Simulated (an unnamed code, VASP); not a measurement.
CdF2 in VASP and in the unnamed code

INCAR

```
PREC = Accurate ; ENCUT = 600
EDIFF = 1E-6 ; ISMEAR = 0
SIGMA = 0.01 ; LREAL = F
LASPH = T ; NELM = 120
ALGO = Normal ; ISIF = 2
LWAVE = F ; LCHARG = F
NBANDS = 20 ; GGA_COMPAT = F
```

The input KPOINTS:

```
regular mesh
0
Gamma
  5 5 5
```

File POSCAR:

```
CdF2
1.0
    0.0000000000      2.6940000000      2.6940000000
    2.6940000000      0.0000000000      2.6940000000
    2.6940000000      2.6940000000      0.0000000000
Cd F
1 2
Direct
    0.0046399406      0.0046399406     -0.0046399406
    0.2500000000      0.2500000000      0.2500000000
    0.7500000000      0.7500000000      0.7500000000
```

Input for the unnamed code:

```yaml
crystal:
  lattice:
    - [0.0, 2.694, 2.694]
    - [2.694, 0.0, 2.694]
    - [2.694, 2.694, 0.0]
  atoms:
    - { symbol: Cd, position: [0.00463994060876021, 0.00463994060876021, -0.00463994060876021] }
    - { symbol: F, position: [0.25, 0.25, 0.25] }
    - { symbol: F, position: [0.7500000000000001, 0.7500000000000001, 0.7500000000000001] }
kpoints:
  mp_grid:
    grid: [5, 5, 5]
hamiltonian:
  xc: lda
scf:
  occupations:
    method: fixed
output:
  forces: true
```

Alike in both runs: task single point; functional LDA; k mesh 5 × 5 × 5; no spin polarisation.

|  | VASP | unnamed code |
| --- | --- | --- |
| version | VASP 6.6.1 | unnamed code |
| potentials or method | VASP PAW LDA potentials, release 64 (Cd, F), cutoff 600 eV | plane waves, PAW |
| occupations | gaussian, width 0.01 eV | fixed |
| valence electrons in the cell | 26 | 34 |

```csv
,VASP,unnamed code,unnamed code less VASP
rms of the force components (eV/Å),0.050,0.044,-0.0063
```

LDA's correlation is that of Perdew and Zunger in VASP and of Perdew and Wang (1992) in the unnamed code. Atom by atom the forces differ by 0.006 eV/Å (rms over components). VASP's potentials hold 26 valence electrons a cell and the unnamed code's 34, so a difference there can come from the potentials and not from the codes.
